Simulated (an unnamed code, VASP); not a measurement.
One calculation of Li2GeN, two programs

```
Li Ge N
1.0
     3.39211   -0.00131    0.02098
    -0.00192    5.09187    0.00078
    -0.26707    0.00056    5.85243
Li Ge N
4 2 2
Direct
  0.74052 0.01199 0.36465
  0.25936 0.51182 0.63540
  0.25950 0.98801 0.63534
  0.74063 0.48818 0.36461
  0.78568 0.75001 0.94186
  0.21431 0.25001 0.05814
  0.75732 0.74999 0.62933
  0.24268 0.25000 0.37067
```

Change from the starting cell: cell x1, atoms moved at random (sigma 0.05 Å) and cell strained at random (1.5 %), then relaxed without symmetry.

Alike in both runs: functional PBE; k mesh 6 × 4 × 4; occupations gaussian, width 0.2 eV; no spin polarisation.

The unnamed code relaxed the structure, and its values are those at the end. VASP's run is a single point on that final structure, the one shown.

|  | VASP | unnamed code |
| --- | --- | --- |
| version | VASP 6.6.1 | unnamed code |
| potentials or method | VASP PAW PBE potentials, release 64 (Li_sv, Ge_d, N), cutoff 750 eV | scalar-relativistic, plane waves, PAW |
| valence electrons in the cell | 50 | 50 |

```csv
,VASP,unnamed code,unnamed code less VASP
gap on the k mesh at the Fermi level (eV),none,none,-
pressure (GPa),-0.2,0.1,+0.23
rms of the force components (eV/Å),0.015,0.003,-0.0120
```

A gap of «none» marks a metal or a gap that the smearing closes.

Run times:

- unnamed code: 86 s of wall time on 1 thread of an AMD EPYC 7R32 (Zen 2), started by `dft run input.yaml --threads 1 --pin off --max-ram 2560MiB --backend cpu --events-out ev --progress --plain --runs-dir out`.

Each run was timed once on a host shared with other jobs, which can slow it. The unnamed code's time covers its whole relaxation, of 6 steps. The unnamed code was a development build. These times show the scale of the cost.
